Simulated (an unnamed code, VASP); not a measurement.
## One calculation of CoSi, two programs

```
Co Si
1.0
     4.43800    0.00000    0.00000
     0.00000    4.43800    0.00000
     0.00000    0.00000    4.43800
Co Si
4 4
Direct
  0.14483 0.14483 0.14483
  0.35517 0.85517 0.64483
  0.64483 0.35517 0.85517
  0.85517 0.64483 0.35517
  0.84311 0.84311 0.84311
  0.65689 0.15689 0.34311
  0.34311 0.65689 0.15689
  0.15689 0.34311 0.65689
```

Alike in both runs: functional PBE; k mesh 12 × 12 × 12; occupations gaussian, width 0.05 eV; no spin polarisation.

The unnamed code relaxed the structure, and its values are those at the end. VASP's run is a single point on that final structure, the one shown.

|  | VASP | unnamed code |
| --- | --- | --- |
| version | VASP 6.6.1 | unnamed code |
| potentials or method | VASP PAW PBE potentials, release 64 (Co, Si) | scalar-relativistic, plane waves, PAW |
| plane-wave cutoff (eV) | 520 | 420 |
| valence electrons in the cell | 52 | 84 |

```csv
,VASP,unnamed code,unnamed code less VASP
pressure (GPa),-1.2,-1.1,+0.08
```

With one functional, cell and mesh, what is left measures potentials, basis and numerics. VASP's potentials hold 52 valence electrons a cell and the unnamed code's 84, so a difference there can come from the potentials and not from the codes. The unnamed code's warnings: stress scf threshold loose.

Time and hardware:

|  | unnamed code | VASP |
| --- | --- | --- |
| wall time | 21 s | not given |
| run on | 4 threads | 1 core |
| processor | Intel Xeon 6975P-C (Granite Rapids) | Intel Xeon Platinum 8375C (Ice Lake) |
| launch command | `dft run input.yaml --threads 4 --pin off --max-ram 12288MiB --backend cpu --events-out ev --progress --plain --runs-dir out` | `mpirun -np 1 vasp_std > vasp.out` |

Each time is that of a single run on a shared host, so it is rough. The unnamed code's time covers its whole relaxation, of 5 steps. The unnamed code was a development build.
